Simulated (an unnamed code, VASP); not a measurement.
**One calculation of C, two programs**

```xyz
2
Lattice="0.0000 1.8364 1.8894 1.5715 0.0000 1.8894 1.5715 1.8364 0.0000" Properties=species:S:1:pos:R:3 pbc="T T T"
C     1.5715    1.8364    1.8894
C     2.3573    2.7546    2.8341
```

Change from the starting cell: strain +e along x and -e along y -0.0750, strain +e along z and -e/2 along x and y +0.0700.

Alike in both runs: task single point; functional LDA; k mesh 12 × 12 × 12; occupations gaussian, width 0.05 eV; no spin polarisation.

|  | VASP | unnamed code |
| --- | --- | --- |
| version | VASP 6.6.1 | unnamed code |
| potentials or method | VASP PAW LDA potentials, release 64 (C), cutoff 520 eV | scalar-relativistic, plane waves, PAW |
| valence electrons in the cell | 8 | 8 |

|  | VASP | unnamed code | unnamed code less VASP |
| --- | --- | --- | --- |
| gap on the k mesh at the Fermi level (eV) | 0.08 | 0.09 | +0.013 |
| least direct gap on the mesh (eV) | 3.09 | 3.09 | -0.002 |
| pressure (GPa) | 6.5 | 4.8 | -1.70 |
| traceless stress, the component that is largest in VASP (GPa) | 90.15 | 90.36 | +0.212 |

LDA's correlation is that of Perdew and Zunger in VASP and of Perdew and Wang (1992) in the unnamed code.

Run times:

|  | VASP | unnamed code |
| --- | --- | --- |
| wall time | not given | 1.9 s |
| run on | 1 core | 1 thread |
| processor | Intel Xeon 8259CL | Arm Neoverse V2 |
| launch command | `mpirun -np 1 vasp_std > vasp.out` | `dft run input.yaml --threads 1 --pin off --max-ram 2048MiB --backend cpu --events-out ev --progress --plain --runs-dir out` |

Each time is that of a single run on a shared host, so it is rough. A time includes anything else that the run computed. The unnamed code was a development build.
